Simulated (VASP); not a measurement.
Here is a VASP 6.6.1 calculation.

Contents of INCAR:

```
SYSTEM = GaGe
PREC = Accurate
ENCUT = 500
EDIFF = 1E-6
ISMEAR = 0
SIGMA = 0.1
LREAL = .FALSE.
LASPH = .TRUE.
NELM = 120
ALGO = Normal
ISIF = 2
LWAVE = .FALSE.
LCHARG = .FALSE.
GGA = PE
IVDW = 12
NBANDS = 20
NELECT = 27.1
GGA_COMPAT = .FALSE.
```

File KPOINTS:

```
Automatic mesh
0
G
  4 4 4
  0 0 0
```

The input POSCAR:

```
GaGe
1.0
    0.0000000000      2.9731461223      2.9731461223
    2.9731461223      0.0000000000      2.9731461223
    2.9731461223      2.9731461223      0.0000000000
Ga Ge
1 1
Direct
    0.7500000000      0.7500000000      0.7500000000
    0.0000000000      0.0000000000      0.0000000000
```

Potentials or basis: VASP PAW PBE potentials, release 64 (Ga_d, Ge_d).

Launch:

```sh
$ cat potpaw_PBE.64/Ga_d/POTCAR potpaw_PBE.64/Ge_d/POTCAR > POTCAR
$ mpirun -np 1 vasp_std > vasp.out
```

(1) Predict the dispersion energy per atom.

Results:

(1) -0.238 eV.

Caveat: the k points lie up to 0.46 Å⁻¹ apart; the cell carries a net charge on a neutralising background, which shifts energy and pressure; an odd number of electrons without spin polarisation forces a metal; a magnetic or distorted state may lie lower.

The PBE+D3(BJ) single point behind this (2 atoms in its input) took 17 s of wall time on one MPI rank of Intel Xeon 8481C. The host was shared with other jobs, which can slow a run.
